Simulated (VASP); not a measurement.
# NiO (P4_2/mnm) in VASP: further runs

Runs on NiO. Level: PBEsol. Tasks: single point, relaxation of cell and atoms.

All numbers are computed with VASP 6.6.1; they aren't measurements. Logs are shortened: lines on timing, memory, paths and dates and some standing lists are left out, and cuts for length are marked.

## Step 1: The cell of the first run

It takes space group P4_2/mnm (No. 136, tetragonal). The conventional cell has a = 5.531 Å, b = 5.531 Å, c = 2.822 Å, α = 90.00°, β = 90.00°, γ = 90.00°. Ni (site symmetry m2m) has 4 O at 1.87 to 1.92 Å and 1 Ni at 2.30 Å within 2.5 Å. Within 2.5 Å of O (site symmetry m2m) lie 4 Ni at 1.87 to 1.92 Å.

## Step 2: Single point, PBEsol

INCAR

```
PREC = Accurate
ENCUT = 520
EDIFF = 1E-6
ISMEAR = 0
SIGMA = 0.1
LREAL = False
LASPH = True
NELM = 60
ALGO = Normal
ISIF = 2
LWAVE = False
LCHARG = False
GGA = PS
NBANDS = 42
```

KPOINTS

```
regular mesh
0
Gamma
  6 6 12
```

POSCAR

```
NiO
1.0
    5.5306742471      0.0000000000      0.0000000000
    0.0000000000      5.5306742471      0.0000000000
    0.0000000000      0.0000000000      2.8217807884
Ni O
4 4
Direct
    0.1467248723      0.1467248723      0.5000000000
    0.8532751277      0.8532751277      0.5000000000
    0.6467248723      0.3532751277      0.0000000000
    0.3532751277      0.6467248723      0.0000000000
    0.8039859323      0.1960140677      0.5000000000
    0.1960140677      0.8039859323      0.5000000000
    0.6960140677      0.6960140677      0.0000000000
    0.3039859323      0.3039859323      0.0000000000
```

Potentials or basis: VASP PAW PBE potentials, release 64 (Ni, O).

Run with:

```bash
$ cat potpaw_PBE.64/Ni/POTCAR potpaw_PBE.64/O/POTCAR > POTCAR
$ mpirun -np 1 vasp_std > vasp.out
```

OUTCAR:

```text
PREC = Accurate
   ENCUT = 520
   EDIFF = 1E-6
   ISMEAR = 0
   LREAL = False
   LASPH = True
   NELM = 60
   ISIF = 2
   GGA = PS

 ion  position               nearest neighbor table
   1  0.147  0.147  0.500-   8 1.87   8 1.87   5 1.92   6 1.92   2 2.30
   2  0.853  0.853  0.500-   7 1.87   7 1.87   5 1.92   6 1.92   1 2.30
   3  0.647  0.353  0.000-   5 1.87   5 1.87   8 1.92   7 1.92   4 2.30
   4  0.353  0.647  0.000-   6 1.87   6 1.87   8 1.92   7 1.92   3 2.30
   5  0.804  0.196  0.500-   3 1.87   3 1.87   1 1.92   2 1.92
   6  0.196  0.804  0.500-   4 1.87   4 1.87   1 1.92   2 1.92
   7  0.696  0.696  0.000-   2 1.87   2 1.87   4 1.92   3 1.92
   8  0.304  0.304  0.000-   1 1.87   1 1.87   4 1.92   3 1.92

  LATTYP: Found a simple tetragonal cell.
 ALAT       =     5.5306742471
 C/A-ratio  =     0.5102055667

  Lattice vectors:

 A1 = (   5.5306742471,   0.0000000000,   0.0000000000)
 A2 = (   0.0000000000,   5.5306742471,   0.0000000000)
 A3 = (   0.0000000000,   0.0000000000,   2.8217807884)

Analysis of symmetry for initial positions (statically):
=====================================================================
 Subroutine PRICEL returns:
 Original cell was already a primitive cell.

 Routine SETGRP: Setting up the symmetry group for a
 simple tetragonal supercell.

 Subroutine GETGRP returns: Found 16 space group operations
 (whereof  8 operations were pure point group operations)
 out of a pool of 16 trial point group operations.

The static configuration has the point symmetry D_2h.
 The point group associated with its full space group is D_4h.

Analysis of symmetry for dynamics (positions and initial velocities):
=====================================================================
 Subroutine PRICEL returns:
 Original cell was already a primitive cell.

 Routine SETGRP: Setting up the symmetry group for a
 simple tetragonal supercell.

 Subroutine GETGRP returns: Found 16 space group operations
 (whereof  8 operations were pure point group operations)
 out of a pool of 16 trial point group operations.

The dynamic configuration has the point symmetry D_2h.
 The point group associated with its full space group is D_4h.

 Subroutine INISYM returns: Found 16 space group operations
 (whereof  8 operations are pure point group operations),
 and found     1 'primitive' translations

----------------------------------------------------------------------------------------

                                     Primitive cell

  volume of cell :      86.3136

  direct lattice vectors                    reciprocal lattice vectors
     5.530674247  0.000000000  0.000000000     0.180809781  0.000000000  0.000000000
     0.000000000  5.530674247  0.000000000     0.000000000  0.180809781  0.000000000
     0.000000000  0.000000000  2.821780788     0.000000000  0.000000000  0.354386139

  length of vectors
     5.530674247  5.530674247  2.821780788     0.180809781  0.180809781  0.354386139

  position of ions in fractional coordinates (direct lattice)
     0.146724872  0.146724872  0.500000000
     0.853275128  0.853275128  0.500000000
     0.646724872  0.353275128  0.000000000
     0.353275128  0.646724872  0.000000000
     0.803985932  0.196014068  0.500000000
     0.196014068  0.803985932  0.500000000
     0.696014068  0.696014068  0.000000000
     0.303985932  0.303985932  0.000000000

  ion indices of the primitive-cell ions
   primitive index   ion index
                 1           1
                 2           2
                 3           3
                 4           4
                 5           5
                 6           6
                 7           7
                 8           8

----------------------------------------------------------------------------------------

 KPOINTS: regular mesh

Automatic generation of k-mesh.
 Grid dimensions read from file:
 generate k-points for:    6    6   12

 Generating k-lattice:

  Cartesian coordinates                     Fractional coordinates (reciprocal lattice)
     0.030134964  0.000000000  0.000000000     0.166666667  0.000000000  0.000000000
     0.000000000  0.030134964  0.000000000     0.000000000  0.166666667  0.000000000
     0.000000000  0.000000000  0.029532178     0.000000000  0.000000000  0.083333333

  Length of vectors
     0.030134964  0.030134964  0.029532178

  Shift w.r.t. Gamma in fractional coordinates (k-lattice)
     0.000000000  0.000000000  0.000000000

 Subroutine IBZKPT returns following result:
 ===========================================

 Found     70 irreducible k-points:

 Following reciprocal coordinates:
            Coordinates               Weight
  0.000000  0.000000  0.000000      1.000000
  0.166667  0.000000  0.000000      4.000000
  0.333333  0.000000  0.000000      4.000000
  0.500000  0.000000  0.000000      2.000000
  0.166667  0.166667  0.000000      4.000000
  0.333333  0.166667  0.000000      8.000000
[... 16 lines left out ...]
  0.333333  0.000000  0.166667      8.000000
  0.500000  0.000000  0.166667      4.000000
 [... further k-points ...]
   k-points           NKPTS =     70   k-points in BZ     NKDIM =     70   number of bands    NBANDS=     42
   number of dos      NEDOS =    301   number of ions     NIONS =      8
   total plane-waves  NPLWV =  42336
   dimension x,y,z NGX =    42 NGY =   42 NGZ =   24
   dimension x,y,z NGXF=    84 NGYF=   84 NGZF=   48
   ions per type =               4   4
   NGX,Y,Z   is equivalent  to a cutoff of  12.62, 12.62, 14.14 a.u.
   NGXF,Y,Z  is equivalent  to a cutoff of  25.25, 25.25, 28.28 a.u.
 SYSTEM =  unknown system
   PREC   = accura    normal or accurate (medium, high low for compatibility)
   ISTART =      0    job   : 0-new  1-cont  2-samecut
   ICHARG =      2    charge: 1-file 2-atom 10-const
   ISPIN  =      1    spin polarized calculation?
   LNONCOLLINEAR =      F non collinear calculations
   LSORBIT =      F    spin-orbit coupling
   LASPH  =      T    aspherical Exc in radial PAW
   ENCUT  =  520.0 eV  38.22 Ry    6.18 a.u.  10.28 10.28  5.25*2*pi/ulx,y,z
   NELM   =     60;   NELMIN=  2; NELMDL= -5     # of ELM steps
   EDIFF  = 0.1E-05   stopping-criterion for ELM
   LREAL  =      F    real-space projection
   EDIFFG = 0.1E-04   stopping-criterion for IOM
   NSW    =      0    number of steps for IOM
   IBRION =     -1    ionic relax: 0-MD 1-quasi-New 2-CG
   NFREE  =      0    steps in history (QN), initial steepest desc. (CG)
   ISIF   =      2    stress and relaxation
   ISYM   =      2    0-nonsym 1-usesym 2-fastsym
   POTIM  = 0.5000    time-step for ionic-motion
   TEBEG  =    0.0;   TEEND  =   0.0 temperature during run
   PSTRESS=    0.0 pullay stress
   NELECT =      64.0000    total number of electrons
   NUPDOWN=      -1.0000    fix difference up-down
   EMIN   =  10.00;   EMAX   =-10.00  energy-range for DOS
   EFERMI =   0.00;   METHOD = LEGACY
   ISMEAR =     0;   SIGMA  =   0.10  broadening in eV -4-tet -1-fermi 0-gaus
   EFERMI_NEDOS =   21; number of points for ismear=-14 and -15
   IALGO  =     38    algorithm
   IMIX   =      4    mixing-type and parameters
     AMIX     =   0.40;   BMIX     =  1.00
     AMIX_MAG =   1.60;   BMIX_MAG =  1.00
  volume/ion in A,a.u.               =      10.79        72.81
  Fermi-wavevector in a.u.,A,eV,Ry     =   1.481750  2.800102 29.872732  2.195584
  Thomas-Fermi vector in A             =   2.595622
   LORBIT       =      0    0 simple, 1 ext, 2 COOP (PROOUT), +10 PAW based schemes
   GGA     = PS    functional components
   LHFCALC =     F    Hartree Fock is set to
   AEXX    =    0.0000 exact exchange contribution
   IVDW    =     0    specifies the selected vdW correction
   LEPSILON=     F    determine dielectric tensor
   LRPA    =     F    only Hartree local field effects (RPA)
 non-spin polarized calculation
 Gauss-broadening in eV      SIGMA  =   0.10
  energy-cutoff  :      520.00
  volume of cell :       86.31
 maximum number of plane-waves:      2355
 NGX is ok and might be reduce to    42
   NGX = 21   NGY = 21   NGZ = 11

 number of electron      64.0000010 magnetization

 Free energy of the ion-electron system (eV)
  ---------------------------------------------------
  ext. energy  EPLUGINS =         0.00000000
  ---------------------------------------------------
  free energy    TOTEN  =       -49.68203906 eV

  energy without entropy =      -49.64127694  energy(sigma->0) =      -49.66165800

 E-fermi :   5.8883     XC(G=0): -11.6122

 val. band max:        5.8854117888   @ k =   0.5000   0.3333   0.1667
 cond. band min:       5.8924028483   @ k =   0.3333   0.1667   0.0833
 fundamental gap:      0.0069910595
 Fermi energy:         5.8883271050

 k-point     1 :       0.0000    0.0000    0.0000
  band No.  band energies     occupation
      1     -14.5028      2.00000
      2     -13.8598      2.00000
      3     -13.8598      2.00000
      4     -13.5953      2.00000
      5      -2.5019      2.00000
      6      -1.1018      2.00000
[... 34 lines left out ...]
     41      13.2236      0.00000
     42      13.4243      0.00000

 k-point     2 :       0.1667    0.0000    0.0000
  band No.  band energies     occupation
      1     -14.4647      2.00000
      2     -13.9117      2.00000
      3     -13.8396      2.00000
      4     -13.6065      2.00000
      5      -2.4332      2.00000
      6      -1.2733      2.00000
[... 34 lines left out ...]
     41      13.5058      0.00000
     42      13.7547      0.00000

 k-point     3 :       0.3333    0.0000    0.0000
  band No.  band energies     occupation
      1     -14.3579      2.00000
      2     -14.0424      2.00000
      3     -13.7848      2.00000
      4     -13.6468      2.00000
      5      -2.2375      2.00000
      6      -1.5990      2.00000
[... 897 lines left out ...]
      4     -13.5836      2.00000
      5      -1.9806      2.00000
      6      -1.4823      2.00000
[... 34 lines left out ...]
     41      13.9535      0.00000
     42      15.0926      0.00000

 k-point    24 :       0.5000    0.0000    0.1667
  band No.  band energies     occupation
      1     -14.0688      2.00000
      2     -14.0688      2.00000
      3     -13.6363      2.00000
      4     -13.6363      2.00000
      5      -1.7585      2.00000
      6      -1.7585      2.00000
[... 34 lines left out ...]
     41      14.5523      0.00000
     42      14.5523      0.00000

 [... further k-points ...]

------------------------ aborting loop because EDIFF is reached ----------------------------------------

  FORCE on cell =-STRESS in cart. coord.  units (eV):
  Direction    XX          YY          ZZ          XY          YZ          ZX
  --------------------------------------------------------------------------------------
  -------------------------------------------------------------------------------------
  Total        0.1583985      0.1583985      0.2703736     -0.0000000      0.0000000      0.0000000
  in kB        2.9402366      2.9402366      5.0187485     -0.0000000      0.0000000      0.0000000
  external PRESSURE =       3.6330739 kB  Pullay stress =       0.0000000 kB

 VOLUME and BASIS-vectors are now :
 -----------------------------------------------------------------------------
  energy-cutoff  :      520.00
  volume of cell :       86.31
      direct lattice vectors                 reciprocal lattice vectors
     5.530674247  0.000000000  0.000000000     0.180809781  0.000000000  0.000000000
     0.000000000  5.530674247  0.000000000     0.000000000  0.180809781  0.000000000
     0.000000000  0.000000000  2.821780788     0.000000000  0.000000000  0.354386139

 POSITION                                       TOTAL-FORCE (eV/Angst)
 -----------------------------------------------------------------------------------
      0.81149      0.81149      1.41089         0.014890      0.014890     -0.000000
      4.71919      4.71919      1.41089        -0.014890     -0.014890      0.000000
      3.57682      1.95385      0.00000         0.014890     -0.014890      0.000000
      1.95385      3.57682      0.00000        -0.014890      0.014890     -0.000000
      4.44658      1.08409      1.41089         0.003355     -0.003355     -0.000000
      1.08409      4.44658      1.41089        -0.003355      0.003355     -0.000000
      3.84943      3.84943      0.00000        -0.003355     -0.003355     -0.000000
      1.68125      1.68125      0.00000         0.003355      0.003355      0.000000
 -----------------------------------------------------------------------------------
    total drift:                                0.000000      0.000000      0.000000

  FREE ENERGIE OF THE ION-ELECTRON SYSTEM (eV)
  ---------------------------------------------------
  free  energy   TOTEN  =       -49.6820390554 eV

  energy  without entropy=      -49.6412769409  energy(sigma->0) =      -49.66165800
```

Run time: 2.1 min. Hardware: 1 thread of Intel Xeon 6975P-C (Granite Rapids), shared host; peak memory 0.32 GiB.

What came out:

```
Free energy            : -49.6820 eV
Pressure               : 0.4 GPa
Largest force          : 0.021 eV/Å
Band gap on the k mesh : zero (bands 32 and 33 overlap by 1.18 eV)
```

Forces in eV/Å, atoms in the order of the input:
```
Ni   0.015  0.015  0.000
Ni  -0.015 -0.015  0.000
Ni   0.015 -0.015  0.000
Ni  -0.015  0.015  0.000
O    0.003 -0.003  0.000
O   -0.003  0.003  0.000
O   -0.003 -0.003  0.000
O    0.003  0.003  0.000
```

Levels at points of the mesh, in eV from the Fermi level:
| k point | band 28 | band 29 | band 30 | band 31 | band 32 | band 33 | band 34 | band 35 | band 36 | band 37 |
| --- | --- | --- | --- | --- | --- | --- | --- | --- | --- | --- |
| (0.00, 0.00, 0.00) | -1.03 | -0.93 | -0.93 | 0.11 | 0.61 | 0.61 | 0.92 | 0.94 | 0.96 | 0.96 |
| (0.50, 0.00, 0.00) | -1.27 | -0.25 | -0.25 | -0.10 | -0.10 | 0.52 | 0.52 | 0.78 | 0.78 | 2.96 |
| (0.50, 0.50, 0.00) | -0.89 | -0.25 | -0.25 | -0.20 | -0.20 | 0.07 | 0.07 | 0.64 | 0.64 | 4.08 |
| (0.00, 0.00, 0.50) | -1.09 | -0.98 | -0.98 | -0.77 | -0.77 | -0.41 | -0.41 | 0.45 | 0.45 | 6.26 |
| (0.50, 0.00, 0.50) | -0.97 | -0.79 | -0.79 | -0.57 | -0.57 | -0.57 | -0.57 | 0.29 | 0.29 | 6.67 |
| (0.50, 0.50, 0.50) | -0.99 | -0.94 | -0.94 | -0.77 | -0.77 | 0.01 | 0.01 | 0.08 | 0.08 | 5.87 |

Caveat: the PAW data sets were made with another functional, which shifts forces and pressure a little; the run has no spin polarisation; semilocal functionals often make such compounds metallic where correlation or magnetic order opens a gap, which also shifts bond lengths. Spin polarisation is off, so any magnetic state and its effect on volume and gap are missing.

(Part 1 of 2 ends here.)

The gap in the log of VASP goes by the Fermi energy; the results here count the filled bands.